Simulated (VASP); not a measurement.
# SrO (Fm-3m) in VASP: notebook, part 2 of 2

VASP 6.6.1. The steps go on from the part before.

### 3 Band structure, TB-mBJ

Input file POSCAR:

```
SrO
1.0
    0.0000000000      2.5663000000      2.5663000000
    2.5663000000      0.0000000000      2.5663000000
    2.5663000000      2.5663000000      0.0000000000
Sr O
1 1
Direct
    0.5000000000      0.5000000000      0.5000000000
    0.0000000000      0.0000000000      0.0000000000
```

Input file INCAR.step1:

```
  ISMEAR = 0
  SIGMA = 0.03
  LWAVE = T
  LCHARG = F
  NBANDS = 20
  PREC = Accurate
  LASPH = T
  LREAL = F
  ALGO = Normal
  EDIFF = 1E-7
  NELM = 120
  GGA_COMPAT = F
  ENCUT = 640
  EFERMI = MIDGAP
  GGA = PE
```

Input file INCAR.step2:

```
  METAGGA = MBJ
  ISMEAR = 0
  SIGMA = 0.03
  LWAVE = F
  LCHARG = F
  NBANDS = 20
  PREC = Accurate
  LASPH = T
  LREAL = F
  ALGO = Normal
  EDIFF = 1E-7
  NELM = 120
  GGA_COMPAT = F
  ENCUT = 640
  EFERMI = MIDGAP
  LMIXTAU = T
  ISTART = 1
```

Input file KPOINTS:

```
Automatic mesh
0
Gamma
  12 12 12
  0 0 0
```

Input file KPOINTS_OPT:

```
path GXWKGLUWLK,UX
32
line-mode
reciprocal
 0.0000000000  0.0000000000  0.0000000000  G
 0.5000000000  0.0000000000  0.5000000000  X

 0.5000000000  0.0000000000  0.5000000000  X
 0.5000000000  0.2500000000  0.7500000000  W

 0.5000000000  0.2500000000  0.7500000000  W
 0.3750000000  0.3750000000  0.7500000000  K

 0.3750000000  0.3750000000  0.7500000000  K
 0.0000000000  0.0000000000  0.0000000000  G

 0.0000000000  0.0000000000  0.0000000000  G
 0.5000000000  0.5000000000  0.5000000000  L

 0.5000000000  0.5000000000  0.5000000000  L
 0.6250000000  0.2500000000  0.6250000000  U

 0.6250000000  0.2500000000  0.6250000000  U
 0.5000000000  0.2500000000  0.7500000000  W

 0.5000000000  0.2500000000  0.7500000000  W
 0.5000000000  0.5000000000  0.5000000000  L

 0.5000000000  0.5000000000  0.5000000000  L
 0.3750000000  0.3750000000  0.7500000000  K

 0.6250000000  0.2500000000  0.6250000000  U
 0.5000000000  0.0000000000  0.5000000000  X
```

Potentials or basis: VASP PAW PBE potentials, release 64 (Sr_sv, O).

Launch:

```sh
cat potpaw_PBE.64/Sr_sv/POTCAR potpaw_PBE.64/O/POTCAR > POTCAR
cp INCAR.step1 INCAR
mpirun -np 1 vasp_std > vasp.out
cp INCAR.step2 INCAR
mpirun -np 1 vasp_std > vasp.out
```

OUTCAR:

```text
METAGGA = MBJ
   ISMEAR = 0
   PREC = Accurate
   LASPH = T
   LREAL = F
   EDIFF = 1E-7
   NELM = 120
   ENCUT = 640
   EFERMI = MIDGAP
   ISTART = 1

 ion  position               nearest neighbor table
   1  0.500  0.500  0.500-   2 2.57   2 2.57   2 2.57   2 2.57   2 2.57   2 2.57
   2  0.000  0.000  0.000-   1 2.57   1 2.57   1 2.57   1 2.57   1 2.57   1 2.57

  LATTYP: Found a face centered cubic cell.
 ALAT       =     5.1326000000

  Lattice vectors:

 A1 = (   0.0000000000,   2.5663000000,   2.5663000000)
 A2 = (   2.5663000000,   0.0000000000,   2.5663000000)
 A3 = (   2.5663000000,   2.5663000000,   0.0000000000)

Analysis of symmetry for initial positions (statically):
=====================================================================
 Subroutine PRICEL returns:
 Original cell was already a primitive cell.

 Routine SETGRP: Setting up the symmetry group for a
 face centered cubic supercell.

 Subroutine GETGRP returns: Found 48 space group operations
 (whereof 48 operations were pure point group operations)
 out of a pool of 48 trial point group operations.

The static configuration has the point symmetry O_h .

[... 166 lines left out ...]

  energy without entropy =      163.21232840  energy(sigma->0) =      163.21232840

 E-fermi :   4.8444     XC(G=0):  -8.3947

 val. band max:        2.3820246100   @ k =   0.0000   0.0000   0.0000
 cond. band min:       7.3067222713   @ k =   0.5000   0.5000   0.0000
 fundamental gap:      4.9246976613
 Fermi energy:         4.8443734406

 k-point     1 :       0.0000    0.0000    0.0000
  band No.  band energies     occupation
      1     -30.6094      2.00000
      2     -13.9003      2.00000
      3     -12.2001      2.00000
      4     -12.2001      2.00000
      5     -12.2001      2.00000
      6       2.3820      2.00000
[... 541 lines left out ...]
     19      26.7266      0.00000
     20      27.0211      0.00000

 [... further k-points ...]

------------------------ aborting loop because EDIFF is reached ----------------------------------------

  FORCE on cell =-STRESS in cart. coord.  units (eV):
  Direction    XX          YY          ZZ          XY          YZ          ZX
  --------------------------------------------------------------------------------------
  -------------------------------------------------------------------------------------
  Total      -12.7143471    -12.7143471    -12.7143471      0.0000000     -0.0000000      0.0000000
  in kB     -602.6322642   -602.6322642   -602.6322642      0.0000000     -0.0000000      0.0000000
  external PRESSURE =    -602.6322642 kB  Pullay stress =       0.0000000 kB

 VOLUME and BASIS-vectors are now :
 -----------------------------------------------------------------------------
  energy-cutoff  :      640.00
  volume of cell :       33.80
      direct lattice vectors                 reciprocal lattice vectors
     0.000000000  2.566300000  2.566300000    -0.194833028  0.194833028  0.194833028
     2.566300000  0.000000000  2.566300000     0.194833028 -0.194833028  0.194833028
     2.566300000  2.566300000  0.000000000     0.194833028  0.194833028 -0.194833028

 POSITION                                       TOTAL-FORCE (eV/Angst)
 -----------------------------------------------------------------------------------
      2.56630      2.56630      2.56630        -0.000000     -0.000000     -0.000000
      0.00000      0.00000      0.00000         0.000000      0.000000      0.000000
 -----------------------------------------------------------------------------------
    total drift:                               -0.000000      0.000000      0.000000

  FREE ENERGIE OF THE ION-ELECTRON SYSTEM (eV)
  ---------------------------------------------------
  free  energy   TOTEN  =       163.2123283960 eV

  energy  without entropy=      163.2123283960  energy(sigma->0) =      163.21232840

    CMBJ =    1.3970
```

OUTCAR.step1:

```text
ISMEAR = 0
   PREC = Accurate
   LASPH = T
   LREAL = F
   EDIFF = 1E-7
[... 780 lines left out ...]
 -----------------------------------------------------------------------------------
      2.56630      2.56630      2.56630        -0.000000     -0.000000      0.000000
      0.00000      0.00000      0.00000         0.000000      0.000000     -0.000000
 -----------------------------------------------------------------------------------
    total drift:                               -0.000000      0.000000      0.000000

  FREE ENERGIE OF THE ION-ELECTRON SYSTEM (eV)
  ---------------------------------------------------
  free  energy   TOTEN  =       -12.0399292317 eV

  energy  without entropy=      -12.0399292317  energy(sigma->0) =      -12.03992923
```

OSZICAR.step1:

```text
N       E                     dE             d eps       ncg     rms          rms(c)
DAV:   1     0.703913753970E+02    0.70391E+02   -0.84810E+03  2880   0.893E+02
DAV:   2    -0.107488115109E+02   -0.81140E+02   -0.75349E+02  3688   0.203E+02
DAV:   3    -0.141634383420E+02   -0.34146E+01   -0.33791E+01  4160   0.330E+01
DAV:   4    -0.142423201454E+02   -0.78882E-01   -0.78846E-01  3680   0.361E+00
DAV:   5    -0.142427791370E+02   -0.45899E-03   -0.45898E-03  3524   0.244E-01    0.166E+01
DAV:   6    -0.121839423677E+02    0.20588E+01   -0.37391E+00  3156   0.147E+01    0.195E+01
DAV:   7    -0.120491029822E+02    0.13484E+00   -0.18130E-01  3232   0.355E+00    0.114E+01
DAV:   8    -0.120384035026E+02    0.10699E-01   -0.14224E-01  3712   0.280E+00    0.418E-01
DAV:   9    -0.120393302414E+02   -0.92674E-03   -0.52883E-03  3424   0.384E-01    0.260E-01
DAV:  10    -0.120398424163E+02   -0.51217E-03   -0.70343E-04  3240   0.195E-01    0.431E-02
DAV:  11    -0.120399105144E+02   -0.68098E-04   -0.68000E-05  3396   0.550E-02    0.228E-02
DAV:  12    -0.120399292745E+02   -0.18760E-04   -0.19590E-05  3212   0.277E-02    0.780E-03
DAV:  13    -0.120399291566E+02    0.11786E-06   -0.55943E-07  3408   0.534E-03    0.451E-03
DAV:  14    -0.120399292317E+02   -0.75108E-07   -0.21651E-07  3280   0.293E-03
   1 F= -.12039929E+02 E0= -.12039929E+02  d E =0.000000E+00
```

It took 10 min on 1 thread of Intel Xeon Platinum 8375C at 2.90GHz (Ice Lake), shared host; peak memory 0.26 GiB.

What came out:

```yaml
Band_gap_on_the_k_mesh: 4.92 eV (least direct gap 4.99 eV)
Band_gap_along_the_path: 4.92 eV (least direct gap 4.99 eV)
```

Levels at the corners of the path, in eV from the valence-band top:
```tsv
point	band 4	band 5	band 6	band 7	band 8	band 9	band 10	band 11	band 12	band 13
Γ	-14.58	-14.58	0.00	0.00	0.00	6.12	7.30	7.30	7.30	8.83
X	-14.87	-14.87	-0.31	-0.07	-0.07	4.92	8.59	10.28	11.35	11.35
X	-14.87	-14.87	-0.31	-0.07	-0.07	4.92	8.59	10.28	11.35	11.35
W	-15.10	-14.23	-1.00	-0.31	-0.31	7.45	7.45	9.15	11.37	11.51
W	-15.10	-14.23	-1.00	-0.31	-0.31	7.45	7.45	9.15	11.37	11.51
K	-14.79	-14.39	-0.76	-0.53	-0.34	6.28	9.30	9.35	10.66	11.18
K	-14.79	-14.39	-0.76	-0.53	-0.34	6.28	9.30	9.35	10.66	11.18
Γ	-14.58	-14.58	0.00	0.00	0.00	6.12	7.30	7.30	7.30	8.83
Γ	-14.58	-14.58	0.00	0.00	0.00	6.12	7.30	7.30	7.30	8.83
L	-14.64	-13.76	-1.68	-1.04	-1.04	7.87	9.61	9.61	10.81	12.07
L	-14.64	-13.76	-1.68	-1.04	-1.04	7.87	9.61	9.61	10.81	12.07
U	-14.79	-14.39	-0.76	-0.53	-0.34	6.28	9.30	9.35	10.66	11.18
U	-14.79	-14.39	-0.76	-0.53	-0.34	6.28	9.30	9.35	10.66	11.18
W	-15.10	-14.23	-1.00	-0.31	-0.31	7.45	7.45	9.15	11.37	11.51
W	-15.10	-14.23	-1.00	-0.31	-0.31	7.45	7.45	9.15	11.37	11.51
L	-14.64	-13.76	-1.68	-1.04	-1.04	7.87	9.61	9.61	10.81	12.07
L	-14.64	-13.76	-1.68	-1.04	-1.04	7.87	9.61	9.61	10.81	12.07
K	-14.79	-14.39	-0.76	-0.53	-0.34	6.28	9.30	9.35	10.66	11.18
U	-14.79	-14.39	-0.76	-0.53	-0.34	6.28	9.30	9.35	10.66	11.18
X	-14.87	-14.87	-0.31	-0.07	-0.07	4.92	8.59	10.28	11.35	11.35
```
